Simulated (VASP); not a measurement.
Here is a VASP 6.6.1 calculation.

The input INCAR:

```
ALGO = Normal ; EDIFF = 1E-6
ENCUT = 500 ; GGA = PE
GGA_COMPAT = F ; ISIF = 2
ISMEAR = 0 ; KPAR = 8
LASPH = T ; LCHARG = F
LREAL = F ; LWAVE = F
NBANDS = 43 ; NELM = 120
PREC = Accurate ; SIGMA = 0.1
```

File KPOINTS:

```
k-points
0
Gamma
  14 14 14
```

The input POSCAR:

```
Mo2W3
1.0
    0.0000000000      2.2906372569     11.4462681597
    1.6174665888      0.0000000000     11.4462681597
    1.6174665888      2.2906372569      0.0000000000
Mo W
2 3
Direct
    0.2000466067      0.2000466067      0.7999533933
    0.7999533933      0.7999533933      0.2000466067
    0.3997545268      0.3997545268      0.6002454732
    0.0000000000      0.0000000000      0.0000000000
    0.6002454732      0.6002454732      0.3997545268
```

Potentials or basis: VASP PAW PBE potentials, release 64 (Mo_sv, W_sv).

Run with:

```bash
$ cat potpaw_PBE.64/Mo_sv/POTCAR potpaw_PBE.64/W_sv/POTCAR > POTCAR
$ mpirun -np 8 vasp_std > vasp.out
```

What does it give for the pressure?

-14.3 GPa.

What does it give for the largest force?

0.003 eV/Å.

Predict the band gap on the k mesh.

zero (bands 35 and 36 overlap by 2.41 eV).

Forces in eV/Å, atoms in the order of the input:
```
Mo   0.000  0.000  0.003
Mo   0.000  0.000 -0.003
W    0.000  0.000  0.000
W    0.000  0.000  0.000
W    0.000  0.000  0.000
```

Caveat: the cell stands under tension; spin-orbit coupling is left out, which moves the levels of the heavy elements.

Time and hardware: the PBE single point behind this (5 atoms in its input) took 13 min of wall time on 8 MPI ranks of Intel Xeon Platinum 8259CL (Skylake/Cascade Lake). The host was shared with other jobs, which can slow a run.
